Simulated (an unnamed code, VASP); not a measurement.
**Two plane-wave programs on Li2Se**

```
Li Se
1.0
     0.00000    2.97303    2.97303
     2.97303    0.00000    2.97303
     2.97303    2.97303    0.00000
Li Se
2 1
Direct
  0.25000 0.25000 0.25000
  0.75000 0.75000 0.75000
  0.00000 0.00000 0.00000
```

Alike in both runs: task electric field gradients; functional PBEsol; k mesh 10 × 10 × 10; occupations gaussian, width 0.05 eV; no spin polarisation.

|  | VASP | unnamed code |
| --- | --- | --- |
| version | VASP 6.6.1 | unnamed code |
| potentials or method | VASP PAW PBE potentials, release 64 (Li_sv, Se) | scalar-relativistic, plane waves, PAW |
| plane-wave cutoff (eV) | 650 | 420 |
| valence electrons in the cell | 12 | 22 |

VASP gave:

| Item | Value |
| --- | --- |
| gap on the k mesh at the Fermi level (eV) | 2.81 |
| least direct gap on the mesh (eV) | 3.37 |
| pressure (GPa) | -0.1 |

**Question.** Estimate the unnamed code's values.

**Answer.** gap on the k mesh at the Fermi level (eV): 2.82; least direct gap on the mesh (eV): 3.36; pressure (GPa): 0.0.

VASP's potentials were made for PBE, not for PBEsol. With one functional, cell and mesh, what is left measures potentials, basis and numerics. VASP's potentials hold 12 valence electrons a cell and the unnamed code's 22, so a difference there can come from the potentials and not from the codes.

Cost of the runs:

|  | VASP | unnamed code |
| --- | --- | --- |
| wall time | not given | 21 s |
| run on | 1 core | 4 threads |
| processor | Intel Xeon 6975P-C (Granite Rapids) | Intel Xeon at 2.5 GHz (Skylake/Cascade Lake) |
| launch command | `mpirun -np 1 vasp_std > vasp.out` | `dft run input.yaml --threads 4 --pin off --max-ram 7168MiB --backend cpu --events-out ev --progress --plain --runs-dir out` |

Each run was timed once on a host shared with other jobs, which can slow it. A run may also have computed things that aren't shown. The unnamed code was a development build. These times show the scale of the cost.
